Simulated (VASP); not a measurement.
# Cu (I4/mmm) in VASP: further runs, part 2 of 2

VASP 6.6.1.

### 5 Single point, LDA (10.27 Å³/atom)

Input file INCAR:

```
SYSTEM = Cu
ALGO     = Normal         ! electronic algorithm
EDIFF    = 1E-6           ! SCF threshold, eV
ENCUT    = 520            ! plane-wave cutoff, eV
ISIF     = 2              ! what is computed and relaxed
ISMEAR   = 0              ! smearing method
LASPH    = .True.         ! aspherical terms in the spheres
LCHARG   = .False.        ! write CHGCAR
LREAL    = .False.        ! projectors in reciprocal space
LWAVE    = .False.        ! write WAVECAR
NBANDS   = 12             ! bands
NELM     = 60             ! most SCF steps
PREC     = Accurate       ! precision mode
SIGMA    = 0.15           ! smearing width, eV
```

Input file KPOINTS:

```
k-points
0
Gamma
  24 24 24
  0 0 0
```

Input file POSCAR:

```
Cu
1.0
   -1.3567247823      1.3567247823      1.3953914386
    1.3567247823     -1.3567247823      1.3953914386
    1.3567247823      1.3567247823     -1.3953914386
Cu
1
Direct
    0.0000000000      0.0000000000      0.0000000000
```

Potentials or basis: VASP PAW LDA potentials, release 64 (Cu).

On the command line:

```console
$ cat potpaw_LDA.64/Cu/POTCAR > POTCAR
$ mpirun -np 1 vasp_std > vasp.out
```

OUTCAR:

```text
SYSTEM = Cu
   EDIFF = 1E-6
   ENCUT = 520
   ISIF = 2
   ISMEAR = 0
   LASPH = .True.
   LREAL = .False.
   NELM = 60
   PREC = Accurate

 ion  position               nearest neighbor table
   1  0.000  0.000  0.000-

  LATTYP: Found a body centered tetragonal cell.
 ALAT       =     2.7134495646
 C/A-ratio  =     1.0285000000

  Lattice vectors:

 A1 = (  -1.3567247823,   1.3567247823,   1.3953914386)
 A2 = (   1.3567247823,  -1.3567247823,   1.3953914386)
 A3 = (   1.3567247823,   1.3567247823,  -1.3953914386)

Analysis of symmetry for initial positions (statically):
=====================================================================
 Subroutine PRICEL returns:
 Original cell was already a primitive cell.

 Routine SETGRP: Setting up the symmetry group for a
 body centered tetragonal supercell.

 Subroutine GETGRP returns: Found 16 space group operations
 (whereof 16 operations were pure point group operations)
 out of a pool of 16 trial point group operations.

The static configuration has the point symmetry D_4h.

Analysis of symmetry for dynamics (positions and initial velocities):
[... 169 lines left out ...]
      3       5.5463      2.00000
      4       5.6771      2.00000
      5       6.7789      2.00000
      6       6.9161      2.00000
      7      35.2574      0.00000
      8      35.8831      0.00000
      9      35.8831      0.00000
     10      40.1982      0.00000
     11      40.3444      0.00000
     12      40.7641      0.00000
[... 331 lines left out ...]
 k-point    24 :       0.4583    0.0417   -0.0000
  band No.  band energies     occupation
      1       3.3090      2.00000
      2       4.7682      2.00000
      3       6.7325      2.00000
      4       6.8900      2.00000
      5       7.4851      2.00000
      6       8.5127      2.00000
      7      14.4081      0.00000
      8      27.5761      0.00000
      9      28.5410      0.00000
     10      33.1669      0.00000
     11      36.7025      0.00000
     12      44.4534      0.00000

 [... further k-points ...]

------------------------ aborting loop because EDIFF is reached ----------------------------------------

  FORCE on cell =-STRESS in cart. coord.  units (eV):
  Direction    XX          YY          ZZ          XY          YZ          ZX
  --------------------------------------------------------------------------------------
  -------------------------------------------------------------------------------------
  Total        0.9068462      0.9068462      0.9304971      0.0000000      0.0000000      0.0000000
  in kB      141.4179944    141.4179944    145.1062253      0.0000000      0.0000000      0.0000000
  external PRESSURE =     142.6474047 kB  Pullay stress =       0.0000000 kB

 VOLUME and BASIS-vectors are now :
 -----------------------------------------------------------------------------
  energy-cutoff  :      520.00
  volume of cell :       10.27
      direct lattice vectors                 reciprocal lattice vectors
    -1.356724782  1.356724782  1.395391439     0.000000000  0.368534582  0.358322393
     1.356724782 -1.356724782  1.395391439     0.368534582  0.000000000  0.358322393
     1.356724782  1.356724782 -1.395391439     0.368534582  0.368534582  0.000000000

 POSITION                                       TOTAL-FORCE (eV/Angst)
 -----------------------------------------------------------------------------------
      0.00000      0.00000      0.00000        -0.000000     -0.000000      0.000000
 -----------------------------------------------------------------------------------
    total drift:                                0.000000     -0.000000      0.000000

  FREE ENERGIE OF THE ION-ELECTRON SYSTEM (eV)
  ---------------------------------------------------
  free  energy   TOTEN  =        -4.6395065015 eV

  energy  without entropy=       -4.6357477258  energy(sigma->0) =       -4.63762711
```

OSZICAR:

```text
N       E                     dE             d eps       ncg     rms          rms(c)
DAV:   1     0.412071051290E+02    0.41207E+02   -0.53381E+03 28844   0.163E+03
DAV:   2    -0.434175379627E+01   -0.45549E+02   -0.42077E+02 26340   0.212E+02
DAV:   3    -0.565241148164E+01   -0.13107E+01   -0.13027E+01 29340   0.401E+01
DAV:   4    -0.566010786832E+01   -0.76964E-02   -0.76953E-02 28660   0.273E+00
DAV:   5    -0.566017738708E+01   -0.69519E-04   -0.69519E-04 29668   0.261E-01    0.795E+00
DAV:   6    -0.494368263882E+01    0.71649E+00   -0.12893E+01 29740   0.732E+01    0.318E+00
DAV:   7    -0.466116224717E+01    0.28252E+00   -0.17993E+00 29976   0.272E+01    0.758E-01
DAV:   8    -0.464019983077E+01    0.20962E-01   -0.12630E-02 34656   0.116E+00    0.177E-01
DAV:   9    -0.463949221145E+01    0.70762E-03   -0.24743E-03 33992   0.845E-01    0.136E-02
DAV:  10    -0.463950545681E+01   -0.13245E-04   -0.22228E-05 26968   0.599E-02    0.404E-03
DAV:  11    -0.463950650334E+01   -0.10465E-05   -0.33894E-07 21032   0.110E-02    0.595E-04
DAV:  12    -0.463950650152E+01    0.18247E-08   -0.40982E-08 13692   0.243E-03
   1 F= -.46395065E+01 E0= -.46376271E+01  d E =-.375878E-02
```

It took 76 s on 1 thread of AMD EPYC 7R13 (Zen 3), shared host; peak memory 0.19 GiB.

Results:

```yaml
Free_energy: -4.6395 eV
Pressure: 14.3 GPa
Band_gap_on_the_k_mesh: zero (an odd number of electrons rules out a gap without spin polarisation)
```

Stress tensor (GPa, compression positive):
```
14.14  0.00  0.00
 0.00 14.14  0.00
 0.00  0.00 14.51
```

Caveat: the cell stands under pressure.

### 6 Overview

| cell | gap on the mesh (eV) | pressure (GPa) |
| --- | --- | --- |
| a = 2.372 Å, angles 109.4, 109.4, 109.6°, 1 atom | none | 14.3 |
| a = 2.374 Å, angles 107.8, 107.8, 112.8°, 1 atom | none | 14.4 |
| a = 2.374 Å, angles 111.1, 111.1, 106.3°, 1 atom | none | 14.3 |
| a = 2.372 Å, angles 110.2, 110.2, 107.9°, 1 atom | none | 14.3 |

Alike in all rows: task single point; level LDA; potentials or basis VASP PAW LDA potentials, release 64 (Cu); no spin polarisation; k mesh 24 × 24 × 24; cutoff (eV) 520; smearing gaussian 0.15 eV.

Caveats: the cell stands under pressure.

Total energies depend on the potentials used, so only differences within one code and one set of settings carry meaning.
